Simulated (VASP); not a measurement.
# ZnS (P2_1) in VASP: notebook

The runs below take ZnS through single point, with PBEsol.

Everything below comes from runs of VASP 6.6.1. Logs are shortened: lines on timing, memory, paths and dates and some standing lists are left out, and cuts for length are marked.

## 1. The cell of the first run

It takes space group P2_1 (No. 4, monoclinic). The conventional cell has a = 3.781 Å, b = 6.209 Å, c = 3.781 Å, α = 90.00°, β = 120.00°, γ = 90.00°. Within 3.0 Å of Zn (site symmetry 1) lie 4 S at 2.26 to 2.38 Å. Within 3.0 Å of S (site symmetry 1) lie 4 Zn at 2.26 to 2.38 Å.

## 2. Single point, PBEsol (atoms displaced along a vibrational mode)

INCAR reads:

```
ALGO = Normal
EDIFF = 1E-6
ENCUT = 500
GGA = PS
GGA_COMPAT = False
ISIF = 2
ISMEAR = 0
LASPH = True
LCHARG = False
LREAL = False
LWAVE = False
NBANDS = 26
NELM = 120
PREC = Accurate
SIGMA = 0.05
```

KPOINTS reads:

```
k-points
0
Gamma
  9 9 6
```

POSCAR reads:

```
ZnS
1.0
    3.7814465092      0.0000000000      0.0000000000
   -1.8907232546      3.2748287400      0.0000000000
    0.0000000000      0.0000000000      6.2087146531
Zn S
2 2
Direct
    0.3275311763      0.6666666667      0.0054424479
    0.6724688237      0.3333333333      0.5054424479
    0.3191853083      0.6666666667      0.3795575521
    0.6808146917      0.3333333333      0.8795575521
```

Potentials or basis: VASP PAW PBE potentials, release 64 (Zn, S).

The run is started by

```
$ cat potpaw_PBE.64/Zn/POTCAR potpaw_PBE.64/S/POTCAR > POTCAR
$ mpirun -np 1 vasp_std > vasp.out
```

OUTCAR:

```text
EDIFF = 1E-6
   ENCUT = 500
   GGA = PS
   ISIF = 2
   ISMEAR = 0
   LASPH = True
   LREAL = False
   NELM = 120
   PREC = Accurate

 ion  position               nearest neighbor table
   1  0.328  0.667  0.005-   4 2.26   4 2.32   3 2.32   4 2.38
   2  0.672  0.333  0.505-   3 2.26   3 2.32   4 2.32   3 2.38
   3  0.319  0.667  0.380-   2 2.26   2 2.32   1 2.32   2 2.38
   4  0.681  0.333  0.880-   1 2.26   1 2.32   2 2.32   1 2.38

  LATTYP: Found a hexagonal cell.
 ALAT       =     3.7814465092
 C/A-ratio  =     1.6418887952

  Lattice vectors:

 A1 = (   3.7814465092,   0.0000000000,   0.0000000000)
 A2 = (  -1.8907232546,   3.2748287400,   0.0000000000)
 A3 = (   0.0000000000,   0.0000000000,   6.2087146531)

Analysis of symmetry for initial positions (statically):
=====================================================================
 Subroutine PRICEL returns:
 Original cell was already a primitive cell.

 Routine SETGRP: Setting up the symmetry group for a
 hexagonal supercell.

 Subroutine GETGRP returns: Found  2 space group operations
 (whereof  1 operations were pure point group operations)
 out of a pool of 24 trial point group operations.

The static configuration has the point symmetry C_1 .
 The point group associated with its full space group is C_2 .

Analysis of symmetry for dynamics (positions and initial velocities):
=====================================================================
 Subroutine PRICEL returns:
 Original cell was already a primitive cell.

 Routine SETGRP: Setting up the symmetry group for a
 hexagonal supercell.

 Subroutine GETGRP returns: Found  2 space group operations
 (whereof  1 operations were pure point group operations)
 out of a pool of 24 trial point group operations.

The dynamic configuration has the point symmetry C_1 .
 The point group associated with its full space group is C_2 .

 Subroutine INISYM returns: Found  2 space group operations
 (whereof  1 operations are pure point group operations),
 and found     1 'primitive' translations

----------------------------------------------------------------------------------------

                                     Primitive cell

  volume of cell :      76.8862

  direct lattice vectors                    reciprocal lattice vectors
[... 89 lines left out ...]
   ENCUT  =  500.0 eV  36.75 Ry    6.06 a.u.   6.89  6.89 11.32*2*pi/ulx,y,z
   NELM   =    120;   NELMIN=  2; NELMDL= -5     # of ELM steps
   EDIFF  = 0.1E-05   stopping-criterion for ELM
   LREAL  =      F    real-space projection
   EDIFFG = 0.1E-04   stopping-criterion for IOM
   NSW    =      0    number of steps for IOM
   IBRION =     -1    ionic relax: 0-MD 1-quasi-New 2-CG
   NFREE  =      0    steps in history (QN), initial steepest desc. (CG)
   ISIF   =      2    stress and relaxation
   ISYM   =      2    0-nonsym 1-usesym 2-fastsym
   POTIM  = 0.5000    time-step for ionic-motion
   TEBEG  =    0.0;   TEEND  =   0.0 temperature during run
   PSTRESS=    0.0 pullay stress
   NELECT =      36.0000    total number of electrons
   NUPDOWN=      -1.0000    fix difference up-down
   EMIN   =  10.00;   EMAX   =-10.00  energy-range for DOS
   EFERMI =   0.00;   METHOD = LEGACY
   ISMEAR =     0;   SIGMA  =   0.05  broadening in eV -4-tet -1-fermi 0-gaus
   EFERMI_NEDOS =   21; number of points for ismear=-14 and -15
   IALGO  =     38    algorithm
   IMIX   =      4    mixing-type and parameters
     AMIX     =   0.40;   BMIX     =  1.00
     AMIX_MAG =   1.60;   BMIX_MAG =  1.00
  volume/ion in A,a.u.               =      19.22       129.71
  Fermi-wavevector in a.u.,A,eV,Ry     =   1.271236  2.402288 21.987579  1.616041
  Thomas-Fermi vector in A             =   2.404180
   LORBIT       =      0    0 simple, 1 ext, 2 COOP (PROOUT), +10 PAW based schemes
   GGA     = PS    functional components
   LHFCALC =     F    Hartree Fock is set to
   AEXX    =    0.0000 exact exchange contribution
   IVDW    =     0    specifies the selected vdW correction
   LEPSILON=     F    determine dielectric tensor
   LRPA    =     F    only Hartree local field effects (RPA)
 non-spin polarized calculation
 Gauss-broadening in eV      SIGMA  =   0.05
  energy-cutoff  :      500.00
  volume of cell :       76.89
 maximum number of plane-waves:      1977
   NGX = 13   NGY = 13   NGZ = 23

 number of electron      36.0000016 magnetization

 Free energy of the ion-electron system (eV)
  ---------------------------------------------------
  ext. energy  EPLUGINS =         0.00000000
  ---------------------------------------------------
  free energy    TOTEN  =       -15.12917835 eV

  energy without entropy =      -15.12917835  energy(sigma->0) =      -15.12917835

 E-fermi :   2.5187     XC(G=0):  -9.9650

 val. band max:        2.3028949147   @ k =   0.0000   0.0000   0.0000
 cond. band min:       4.4406774314   @ k =   0.0000   0.0000   0.0000
 fundamental gap:      2.1377825167
 Fermi energy:         2.5187226547

 k-point     1 :       0.0000    0.0000    0.0000
  band No.  band energies     occupation
      1     -11.0964      2.00000
      2     -10.1004      2.00000
      3      -4.2471      2.00000
      4      -4.2355      2.00000
      5      -4.1644      2.00000
      6      -4.1387      2.00000
[... 685 lines left out ...]
     25      11.1928      0.00000
     26      11.8748      0.00000

 [... further k-points ...]

------------------------ aborting loop because EDIFF is reached ----------------------------------------

  FORCE on cell =-STRESS in cart. coord.  units (eV):
  Direction    XX          YY          ZZ          XY          YZ          ZX
  --------------------------------------------------------------------------------------
  -------------------------------------------------------------------------------------
  Total        0.3233600      0.1919375      0.1608661      0.9334022      0.0000000      0.0000000
  in kB        6.7382730      3.9996510      3.3521764     19.4505179      0.0000000      0.0000000
  external PRESSURE =       4.6967001 kB  Pullay stress =       0.0000000 kB

 VOLUME and BASIS-vectors are now :
 -----------------------------------------------------------------------------
  energy-cutoff  :      500.00
  volume of cell :       76.89
      direct lattice vectors                 reciprocal lattice vectors
     3.781446509  0.000000000  0.000000000     0.264449067  0.152679740  0.000000000
    -1.890723255  3.274828740  0.000000000     0.000000000  0.305359480  0.000000000
     0.000000000  0.000000000  6.208714653     0.000000000  0.000000000  0.161063933

 POSITION                                       TOTAL-FORCE (eV/Angst)
 -----------------------------------------------------------------------------------
     -0.02194      2.18322      0.03379         0.441109      0.058072      0.037701
      1.91266      1.09161      3.13815        -0.441109     -0.058072      0.037701
     -0.05350      2.18322      2.35656         0.527400      0.063808     -0.037701
      1.94422      1.09161      5.46092        -0.527400     -0.063808     -0.037701
 -----------------------------------------------------------------------------------
    total drift:                               -0.000000      0.000000      0.000009

  FREE ENERGIE OF THE ION-ELECTRON SYSTEM (eV)
  ---------------------------------------------------
  free  energy   TOTEN  =       -15.1291783515 eV

  energy  without entropy=      -15.1291783515  energy(sigma->0) =      -15.12917835
```

OSZICAR:

```text
N       E                     dE             d eps       ncg     rms          rms(c)
DAV:   1     0.238934815174E+03    0.23893E+03   -0.16776E+04  8528   0.164E+03
DAV:   2     0.798358504496E+01   -0.23095E+03   -0.22060E+03  8796   0.344E+02
DAV:   3    -0.153787020089E+02   -0.23362E+02   -0.23129E+02 10194   0.110E+02
DAV:   4    -0.159445764117E+02   -0.56587E+00   -0.56465E+00  9988   0.172E+01
DAV:   5    -0.159531445142E+02   -0.85681E-02   -0.85658E-02 10302   0.211E+00    0.100E+01
DAV:   6    -0.151416774234E+02    0.81147E+00   -0.17922E+00 11422   0.407E+01    0.763E+00
DAV:   7    -0.151392474167E+02    0.24300E-02   -0.12327E+00  9010   0.688E+00    0.332E+00
DAV:   8    -0.151295129136E+02    0.97345E-02   -0.30064E-02 11070   0.167E+00    0.868E-01
DAV:   9    -0.151289783065E+02    0.53461E-03   -0.98487E-03 11622   0.143E+00    0.216E-01
DAV:  10    -0.151290643672E+02   -0.86061E-04   -0.50864E-04 10200   0.313E-01    0.109E-01
DAV:  11    -0.151291786775E+02   -0.11431E-03   -0.17442E-04  8818   0.884E-02    0.361E-02
DAV:  12    -0.151291783515E+02    0.32605E-06   -0.55047E-06 10868   0.506E-02
   1 F= -.15129178E+02 E0= -.15129178E+02  d E =-.469586E-12
```

stdout:

```text
POSCAR found type information on POSCAR ZnS
 POSCAR found :  2 types and       4 ions
 scaLAPACK will be used
 -----------------------------------------------------------------------------
|                                                                             |
|                                                                             |
|     You enforced a specific xc type in the INCAR file but a different       |
|     I HOPE YOU KNOW WHAT YOU ARE DOING!                                     |
|                                                                             |
 -----------------------------------------------------------------------------

 LDA part: xc-table for (Slater+PW92), standard interpolation
 POSCAR, INCAR and KPOINTS ok, starting setup
 FFT: planning ... GRIDC
 FFT: planning ... GRID_SOFT
 FFT: planning ... GRID
 WAVECAR not read
 entering main loop
```

Run time: 2.1 min. Hardware: 1 thread of Oxide Virtual Turin-like, shared host; peak memory 0.34 GiB.

Results:

* Free energy: -15.1292 eV
* Pressure: 0.5 GPa
* Largest force: 0.533 eV/Å
* Band gap on the k mesh: 2.14 eV

Forces in eV/Å, atoms in the order of the input:
```
Zn   0.441  0.058  0.038
Zn  -0.441 -0.058  0.038
S    0.527  0.064 -0.038
S   -0.527 -0.064 -0.038
```

Stress tensor (GPa, compression positive):
```
0.67 1.95 0.00
1.95 0.40 0.00
0.00 0.00 0.34
```

Levels at points of the mesh, in eV from the valence-band top:
| k point | band 14 | band 15 | band 16 | band 17 | band 18 | band 19 | band 20 | band 21 | band 22 | band 23 |
| --- | --- | --- | --- | --- | --- | --- | --- | --- | --- | --- |
| (0.00, 0.00, 0.00) | -1.10 | -0.82 | -0.11 | -0.07 | 0.00 | 2.14 | 3.02 | 6.16 | 6.23 | 6.42 |
| (0.00, 0.00, 0.50) | -3.00 | -0.61 | -0.61 | -0.42 | -0.42 | 3.48 | 3.48 | 6.49 | 6.49 | 6.72 |

Caveat: the cell differs from its parent crystal (atoms displaced along a vibrational mode); the PAW data sets were made with another functional, which shifts forces and pressure a little.

## 3. Single point, PBEsol

Edit INCAR of step 2 so:

```diff
@@ -6,3 +6,3 @@
 ISIF = 2
-ISMEAR = 0
+ISMEAR = 1
 LASPH = True
```

KPOINTS is that of step 2.

POSCAR is that of step 2.

Potentials or basis: VASP PAW PBE potentials, release 64 (Zn, S).

The run is started by

```
$ cat potpaw_PBE.64/Zn/POTCAR potpaw_PBE.64/S/POTCAR > POTCAR
$ mpirun -np 1 vasp_std > vasp.out
```

OUTCAR:

```text
EDIFF = 1E-6
   ENCUT = 500
   GGA = PS
   ISIF = 2
   ISMEAR = 1
   LASPH = True
   LREAL = False
   NELM = 120
   PREC = Accurate

 ion  position               nearest neighbor table
   1  0.328  0.667  0.005-   4 2.26   4 2.32   3 2.32   4 2.38
   2  0.672  0.333  0.505-   3 2.26   3 2.32   4 2.32   3 2.38
   3  0.319  0.667  0.380-   2 2.26   2 2.32   1 2.32   2 2.38
   4  0.681  0.333  0.880-   1 2.26   1 2.32   2 2.32   1 2.38

  LATTYP: Found a hexagonal cell.
 ALAT       =     3.7814465092
 C/A-ratio  =     1.6418887952

  Lattice vectors:

 A1 = (   3.7814465092,   0.0000000000,   0.0000000000)
 A2 = (  -1.8907232546,   3.2748287400,   0.0000000000)
 A3 = (   0.0000000000,   0.0000000000,   6.2087146531)

Analysis of symmetry for initial positions (statically):
=====================================================================
 Subroutine PRICEL returns:
 Original cell was already a primitive cell.

 Routine SETGRP: Setting up the symmetry group for a
 hexagonal supercell.

 Subroutine GETGRP returns: Found  2 space group operations
 (whereof  1 operations were pure point group operations)
 out of a pool of 24 trial point group operations.

The static configuration has the point symmetry C_1 .
 The point group associated with its full space group is C_2 .

Analysis of symmetry for dynamics (positions and initial velocities):
=====================================================================
 Subroutine PRICEL returns:
 Original cell was already a primitive cell.

 Routine SETGRP: Setting up the symmetry group for a
 hexagonal supercell.

 Subroutine GETGRP returns: Found  2 space group operations
 (whereof  1 operations were pure point group operations)
 out of a pool of 24 trial point group operations.

The dynamic configuration has the point symmetry C_1 .
 The point group associated with its full space group is C_2 .

[... 119 lines left out ...]
   IALGO  =     38    algorithm
   IMIX   =      4    mixing-type and parameters
     AMIX     =   0.40;   BMIX     =  1.00
     AMIX_MAG =   1.60;   BMIX_MAG =  1.00
  volume/ion in A,a.u.               =      19.22       129.71
  Fermi-wavevector in a.u.,A,eV,Ry     =   1.271236  2.402288 21.987579  1.616041
  Thomas-Fermi vector in A             =   2.404180
   LORBIT       =      0    0 simple, 1 ext, 2 COOP (PROOUT), +10 PAW based schemes
   GGA     = PS    functional components
   LHFCALC =     F    Hartree Fock is set to
   AEXX    =    0.0000 exact exchange contribution
   IVDW    =     0    specifies the selected vdW correction
   LEPSILON=     F    determine dielectric tensor
   LRPA    =     F    only Hartree local field effects (RPA)
 non-spin polarized calculation
 Methfessel and Paxton  Order N= 1 SIGMA  =   0.05
  energy-cutoff  :      500.00
  volume of cell :       76.89
 maximum number of plane-waves:      1977
   NGX = 13   NGY = 13   NGZ = 23

 number of electron      36.0000016 magnetization

 Free energy of the ion-electron system (eV)
  ---------------------------------------------------
  ext. energy  EPLUGINS =         0.00000000
  ---------------------------------------------------
  free energy    TOTEN  =       -15.12917102 eV

  energy without entropy =      -15.12918586  energy(sigma->0) =      -15.12917597

 E-fermi :   2.3394     XC(G=0):  -9.9650

 val. band max:        2.3028860571   @ k =   0.0000   0.0000   0.0000
 cond. band min:       4.4406773187   @ k =   0.0000   0.0000   0.0000
 fundamental gap:      2.1377912616
 Fermi energy:         2.3393828161

 k-point     1 :       0.0000    0.0000    0.0000
  band No.  band energies     occupation
      1     -11.0964      2.00000
      2     -10.1004      2.00000
      3      -4.2471      2.00000
      4      -4.2355      2.00000
      5      -4.1644      2.00000
      6      -4.1387      2.00000
[... 685 lines left out ...]
     25      11.1928      0.00000
     26      11.8749      0.00000

 [... further k-points ...]

------------------------ aborting loop because EDIFF is reached ----------------------------------------

  FORCE on cell =-STRESS in cart. coord.  units (eV):
  Direction    XX          YY          ZZ          XY          YZ          ZX
  --------------------------------------------------------------------------------------
  -------------------------------------------------------------------------------------
  Total        0.3233638      0.1919355      0.1608630      0.9335186      0.0000000      0.0000000
  in kB        6.7383535      3.9996096      3.3521128     19.4529432      0.0000000      0.0000000
  external PRESSURE =       4.6966920 kB  Pullay stress =       0.0000000 kB

 VOLUME and BASIS-vectors are now :
 -----------------------------------------------------------------------------
  energy-cutoff  :      500.00
  volume of cell :       76.89
      direct lattice vectors                 reciprocal lattice vectors
     3.781446509  0.000000000  0.000000000     0.264449067  0.152679740  0.000000000
    -1.890723255  3.274828740  0.000000000     0.000000000  0.305359480  0.000000000
     0.000000000  0.000000000  6.208714653     0.000000000  0.000000000  0.161063933

 POSITION                                       TOTAL-FORCE (eV/Angst)
 -----------------------------------------------------------------------------------
     -0.02194      2.18322      0.03379         0.441095      0.058070      0.037698
      1.91266      1.09161      3.13815        -0.441095     -0.058070      0.037698
     -0.05350      2.18322      2.35656         0.527398      0.063804     -0.037698
      1.94422      1.09161      5.46092        -0.527398     -0.063804     -0.037698
 -----------------------------------------------------------------------------------
    total drift:                               -0.000000      0.000000      0.000009

  FREE ENERGIE OF THE ION-ELECTRON SYSTEM (eV)
  ---------------------------------------------------
  free  energy   TOTEN  =       -15.1291710207 eV

  energy  without entropy=      -15.1291858628  energy(sigma->0) =      -15.12917597
```

stdout:

```text
POSCAR found type information on POSCAR ZnS
 POSCAR found :  2 types and       4 ions
 scaLAPACK will be used
 -----------------------------------------------------------------------------
|                                                                             |
|                                                                             |
|     You enforced a specific xc type in the INCAR file but a different       |
|     I HOPE YOU KNOW WHAT YOU ARE DOING!                                     |
|                                                                             |
 -----------------------------------------------------------------------------

 LDA part: xc-table for (Slater+PW92), standard interpolation
 POSCAR, INCAR and KPOINTS ok, starting setup
 FFT: planning ... GRIDC
 FFT: planning ... GRID_SOFT
 FFT: planning ... GRID
 WAVECAR not read
 entering main loop
```

It took 2.5 min on 1 thread of Oxide Virtual Turin-like, shared host; peak memory 0.33 GiB.

Results:

| Item | Value |
| --- | --- |
| Free energy | -15.1292 eV |
| Pressure | 0.5 GPa |
| Largest force | 0.533 eV/Å |
| Band gap on the k mesh | 2.14 eV |

Forces on the atoms (eV/Å):
```
Zn   0.441  0.058  0.038
Zn  -0.441 -0.058  0.038
S    0.527  0.064 -0.038
S   -0.527 -0.064 -0.038
```

Levels at points of the mesh, in eV from the valence-band top:
```
           k point  band 15  band 16  band 17  band 18  band 19  band 20  band 21  band 22
(0.00, 0.00, 0.00)    -0.82    -0.11    -0.07     0.00     2.14     3.02     6.16     6.23
(0.00, 0.00, 0.50)    -0.61    -0.61    -0.42    -0.42     3.48     3.48     6.49     6.49
```

Caveat: the PAW data sets were made with another functional, which shifts forces and pressure a little.
